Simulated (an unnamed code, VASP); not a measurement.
## La2Hf: VASP beside the unnamed code

The input POSCAR:

```
La2Hf
1.0
    0.0000000000      4.5545400000      4.5545400000
    4.5545400000      0.0000000000      4.5545400000
    4.5545400000      4.5545400000      0.0000000000
Hf La
2 4
Direct
    0.0000000000      0.0000000000      0.0000000000
    0.2500000000      0.2500000000      0.2500000000
    0.6250000000      0.6250000000      0.6250000000
    0.1250000000      0.6250000000      0.6250000000
    0.6250000000      0.6250000000      0.1250000000
    0.6250000000      0.1250000000      0.6250000000
```

The input INCAR.step1:

```
SYSTEM = La2Hf
PREC = Accurate
ENCUT = 400
EDIFF = 1E-5
ISMEAR = -1
SIGMA = 0.1
LREAL = .False.
LASPH = .True.
NELM = 200
ALGO = Normal
ISIF = 2
LWAVE = .True.
LCHARG = .False.
GGA = PE
NBANDS = 41
GGA_COMPAT = .False.
LMAXMIX = 6
```

File INCAR.step2:

```
SYSTEM = La2Hf
PREC = Accurate
ENCUT = 400
EDIFF = 1E-6
ISMEAR = -1
SIGMA = 0.1
LREAL = .False.
LASPH = .True.
NELM = 200
ALGO = Normal
ISIF = 2
LWAVE = .False.
LCHARG = .False.
GGA = PE
LHFCALC = .True.
HFSCREEN = 0.2079
PRECFOCK = Normal
ISTART = 1
NBANDS = 41
GGA_COMPAT = .False.
LMAXMIX = 6
```

The input KPOINTS:

```
Automatic mesh
0
Gamma
  2 2 2
  0 0 0
```

Input for the unnamed code:

```yaml
crystal:
  lattice:
    - [0.0, 4.55454, 4.55454]
    - [4.55454, 0.0, 4.55454]
    - [4.55454, 4.55454, 0.0]
  atoms:
    - { symbol: Hf, position: [0.0, 0.0, 0.0] }
    - { symbol: Hf, position: [0.25, 0.25, 0.25] }
    - { symbol: La, position: [0.625, 0.625, 0.625] }
    - { symbol: La, position: [0.125, 0.625, 0.625] }
    - { symbol: La, position: [0.625, 0.625, 0.125] }
    - { symbol: La, position: [0.625, 0.125, 0.625] }
  symmetry: { tolerance: 0.0003 }
kpoints:
  mp_grid: { grid: [2, 2, 2], shift: [0, 0, 0] }
magnetization:
  spin_polarized: false
scf:
  occupations: { method: fermi_dirac }
hamiltonian:
  pseudopotentials: { kind: paw }
  xc: hse06
basis:
  ecutwfc: 420
  fft_grid_basis: typed
output:
  forces: true
  stress: true
  eigenvalues: true
  bader: true
  populations: true
  elf: true
  write_potential: true
  volumetric_format: npy
  dos:
    e_range: [-12, 8]
    de: 0.05
    projected: { site_lists: { Hf: [Hf], La: [La] } }
    method: { smearing: { sigma: 0.1, scheme: gaussian } }
  write_density: true
```

Alike in both runs: task single point; functional HSE06; k mesh 2 × 2 × 2; no spin polarisation.

|  | VASP | unnamed code |
| --- | --- | --- |
| version | VASP 6.6.1 | unnamed code |
| potentials or method | VASP PAW PBE potentials, release 64 (Hf_pv, La), cutoff 400 eV | PAW plane waves |
| occupations | fermi-dirac, width 0.1 eV | fermi-dirac |
| valence electrons in the cell | 64 | 96 |

The unnamed code gave:

| Property | Result |
| --- | --- |
| pressure (GPa) | -5.3 |

Question: What did VASP give for the same quantities?

Answer: Pressure (GPa): -5.6.

VASP's potentials hold 64 valence electrons a cell and the unnamed code's 96, so a difference there can come from the potentials and not from the codes. The unnamed code's warnings: stress exchange threshold loose, stress scf threshold loose.

The k mesh is coarse, so the values compare programs but aren't converged. Neither program's run includes spin-orbit coupling.

Run times:

|  | VASP | unnamed code |
| --- | --- | --- |
| wall time | not given | 50 s |
| run on | 1 core | 2 threads |
| processor | Intel Xeon Platinum 8375C (Ice Lake) | Arm Neoverse V1 |
| launch command | `mpirun -np 1 vasp_std > vasp.out` | `dft run input.yaml --threads 2 --pin off --max-ram 5120MiB --backend cpu --events-out ev --progress --plain --runs-dir out` |

Each time is that of a single run on a shared host, so it is rough. A run may also have computed things that aren't shown. The unnamed code was a development build. These times show the scale of the cost.
